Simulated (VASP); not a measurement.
A run of VASP 6.6.1:

File INCAR:

```
SYSTEM = SiC
PREC     = Accurate       ! precision mode
ENCUT    = 600            ! plane-wave cutoff, eV
EDIFF    = 1E-7           ! SCF threshold, eV
ISMEAR   = 0              ! smearing method
SIGMA    = 0.02           ! smearing width, eV
LREAL    = .False.        ! projectors in reciprocal space
LASPH    = .True.         ! aspherical terms in the spheres
NELM     = 120            ! most SCF steps
ALGO     = Normal         ! electronic algorithm
ISIF     = 3              ! what is computed and relaxed
LWAVE    = .False.        ! write WAVECAR
LCHARG   = .False.        ! write CHGCAR
GGA      = CA             ! functional
IBRION   = 2              ! ionic algorithm
NSW      = 70             ! ionic steps
EDIFFG   = -0.004         ! ionic threshold
PSTRESS  = 9.999999999999999e-06
GGA_COMPAT= .False.      
NELMIN   = 4
```

KPOINTS

```
regular mesh
0
Gamma
  16 16 16
  0 0 0
```

File POSCAR:

```
SiC
1.0
    0.0000000000      2.0889072226      2.0889072226
    2.0889072226      0.0000000000      2.0889072226
    2.0889072226      2.0889072226      0.0000000000
Si C
1 1
Direct
    0.0000000000      0.0000000000      0.0000000000
    0.2500000000      0.2500000000      0.2500000000
```

Potentials or basis: VASP PAW LDA potentials, release 64 (Si, C).

Command:

```bash
$ cat potpaw_LDA.64/Si/POTCAR potpaw_LDA.64/C/POTCAR > POTCAR
$ mpirun -np 1 vasp_std > vasp.out
```

Hardware: 1 thread of Intel(R) Xeon(R) Processor (Emerald Rapids) (shared host).

How long does it take, and how much memory?

Run time: 110 s on 1 thread of Intel(R) Xeon(R) Processor (Emerald Rapids), on a shared host, peak memory 0.14 GiB. Counts: scf iterations 92, k points 145, ion steps 18.
